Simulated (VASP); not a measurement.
A run of VASP 6.6.1 is set up as follows.

The input INCAR:

```
ALGO = Normal
EDIFF = 1E-6
ENCUT = 520
GGA = PE
ISIF = 2
ISMEAR = 0
IVDW = 12
LASPH = T
LCHARG = T
LELF = T
LREAL = F
LVHAR = T
LWAVE = F
NBANDS = 33
NELM = 80
PREC = Accurate
SIGMA = 0.1
```

File KPOINTS:

```
k-points
0
Gamma
  4 4 2
```

Contents of POSCAR:

```
ScSF
1.0
    0.0024185546      0.0003208672     -3.6107928029
    1.8447264498     -3.1923434636     -0.0009497836
   -5.5312482309     -3.1905882437      0.0040869500
Sc S F
2 2 2
Direct
    0.5000140285      0.0002090759      0.6664390401
    0.5000163504      0.5001298934      0.1664320268
   -0.0000145143      0.4998192414      0.8335452889
   -0.0000004728     -0.0001487479      0.3335459898
    0.4999979998      0.5000270262      0.5000165302
    0.4999866082     -0.0000364890      0.0000211242
```

Potentials or basis: VASP PAW PBE potentials, release 64 (Sc_sv, S, F).

Command:

```console
$ cat potpaw_PBE.64/Sc_sv/POTCAR potpaw_PBE.64/S/POTCAR potpaw_PBE.64/F/POTCAR > POTCAR
$ mpirun -np 1 vasp_std > vasp.out
```

Problem. What does it give for the dispersion energy per atom?

Solution. -0.303 eV.

Problem. What does it give for the band gap on the k mesh?

Solution. 1.08 eV.

Problem. Estimate the pressure.

Solution. 0.4 GPa.

Stress tensor (GPa, compression positive):
```
 0.51 -0.03  0.06
-0.03  0.57  0.01
 0.06  0.01  0.17
```

Caveat: the k points lie up to 0.49 Å⁻¹ apart.

Run time: the PBE+D3(BJ) single point behind this (6 atoms in its input) took 25 s of wall time on one MPI rank of Intel Xeon 6975P-C (Granite Rapids). The host was shared, so the time is rough.
